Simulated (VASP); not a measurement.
Set up this calculation in VASP 6.6.1, as the native input.

```
Task                   : single point
Functional             : LDA
Potentials or basis    : VASP PAW LDA potentials, release 64 (C_h)
Cutoff                 : 1300 eV
k mesh                 : 12 × 12 × 4
Occupations            : fermi-dirac, width 0.05 eV
Spin                   : no spin polarisation
Dipole correction      : no
Further INCAR settings : ALGO = Normal; EDIFF = 1e-06; NBANDS = 26
```

The structure of C lies in POSCAR:

```
C
1.0
    2.5221000000      0.0000000000      0.0000000000
   -1.2610500000      2.1842026709      0.0000000000
    0.0000000000      0.0000000000      8.2371000000
C
8
Direct
    0.6666666667      0.3333333333      0.8437500000
    0.3333333333      0.6666666667      0.3437500000
    0.6666666667      0.3333333333      0.6562500000
    0.3333333333      0.6666666667      0.1562500000
    0.0000000000      0.0000000000      0.9062500000
    0.0000000000      0.0000000000      0.4062500000
    0.0000000000      0.0000000000      0.5937500000
    0.0000000000      0.0000000000      0.0937500000
```

One way to write it, as run:

INCAR

```
SYSTEM = C
  ALGO = Normal
  EDIFF = 1E-6
  ENCUT = 1300
  GGA_COMPAT = .False.
  ISIF = 2
  ISMEAR = -1
  LASPH = .True.
  LCHARG = .False.
  LREAL = .False.
  LWAVE = .False.
  NBANDS = 26
  NELM = 120
  PREC = Accurate
  SIGMA = 0.05
```

KPOINTS

```
k-points
0
Gamma
  12 12 4
  0 0 0
```

Potentials or basis: VASP PAW LDA potentials, release 64 (C_h).

Launch:

```console
$ cat potpaw_LDA.64/C_h/POTCAR > POTCAR
$ mpirun -np 1 vasp_std > vasp.out
```

It gave:

| Quantity | Value |
| --- | --- |
| Pressure | -11.7 GPa |
| Largest force | 0.331 eV/Å |
| Band gap on the k mesh | 4.38 eV (least direct gap 5.13 eV) |

Caveat: the stress differs along the axes, from -16 to -3 GPa.

Wall time 2.3 min on 1 thread of Intel(R) Xeon(R) 6975P-C (Granite Rapids), on a shared host, peak memory 0.32 GiB.
